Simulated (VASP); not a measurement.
A run of VASP 6.6.1:

Contents of INCAR:

```
PREC = Accurate
ENCUT = 400
EDIFF = 1E-6
ISMEAR = -1
SIGMA = 0.05
LREAL = False
LASPH = True
NELM = 120
ALGO = Normal
ISIF = 2
LWAVE = False
LCHARG = True
GGA = PS
LELF = True
LVHAR = True
NBANDS = 124
GGA_COMPAT = False
NELMDL = -8
```

The input KPOINTS:

```
regular mesh
0
Gamma
  1 1 1
```

File POSCAR:

```
H2Pt9Se18S
1.0
   11.2500000000      0.0000000000      0.0000000000
   -5.6250000000      9.7427860000      0.0000000000
    0.0000000000      0.0000000000     13.9000000000
Pt Se S H
9 18 1 2
Direct
   -0.0013851646      0.0151496707      0.1591438849
    0.0165089812      0.3528046290      0.1509640288
    0.0078688328      0.6887865545      0.1615611511
    0.3287744370     -0.0136511261      0.1768417266
    0.3476816164      0.3472210105      0.1822517986
    0.3339214803      0.6767674051      0.1722877698
    0.6733794050      0.0164121433      0.1980503597
    0.6819849828      0.3419966322      0.1782302158
    0.6639516747      0.6853789050      0.1707985612
    0.2183252377      0.1074949198      0.2515323741
    0.1253490623      0.2402803469      0.0569064748
    0.2225978805      0.4877557610      0.2733741007
    0.1199400286      0.5781200572      0.0901654676
    0.2273394467      0.7890966711      0.2569064748
    0.1042489693      0.8966223830      0.0658848921
    0.5535618986      0.1077104639      0.2885467626
    0.4408098442      0.2188285774      0.0979064748
    0.5854999194      0.4687776166      0.2718201439
    0.4493876500      0.5441975221      0.0719352518
    0.5622367820      0.7758868972      0.2691438849
    0.4649887462      0.8890886036      0.0878561151
    0.9432623138      0.1518046275      0.2558129496
    0.7643997195      0.2275016612      0.0951223022
    0.9204696316      0.4756237076      0.2562014388
    0.7706770360      0.5732651831      0.0806618705
    0.9006044932      0.8022756530      0.2542302158
    0.7673151317      0.9155902634      0.0793956835
    0.4012697494      0.8871794988      0.4861223022
    0.2926747315      0.8729227964      0.5332230216
    0.4266839870      1.0143813074      0.4504028777
```

Potentials or basis: VASP PAW PBE potentials, release 64 (Pt, Se, S, H).

Command:

```console
$ cat potpaw_PBE.64/Pt/POTCAR potpaw_PBE.64/Se/POTCAR potpaw_PBE.64/S/POTCAR potpaw_PBE.64/H/POTCAR > POTCAR
$ mpirun -np 1 vasp_gam > vasp.out
```

Hardware: 1 thread of AMD EPYC 9R45 96-Core Processor (Zen 5), on a shared host.

Problem. How long does it take, and how much memory?

Solution. Wall time 4.7 min on 1 thread of AMD EPYC 9R45 96-Core Processor (Zen 5) (shared host), peak memory 1.1 GiB. Counts: scf iterations 30, k points 1.
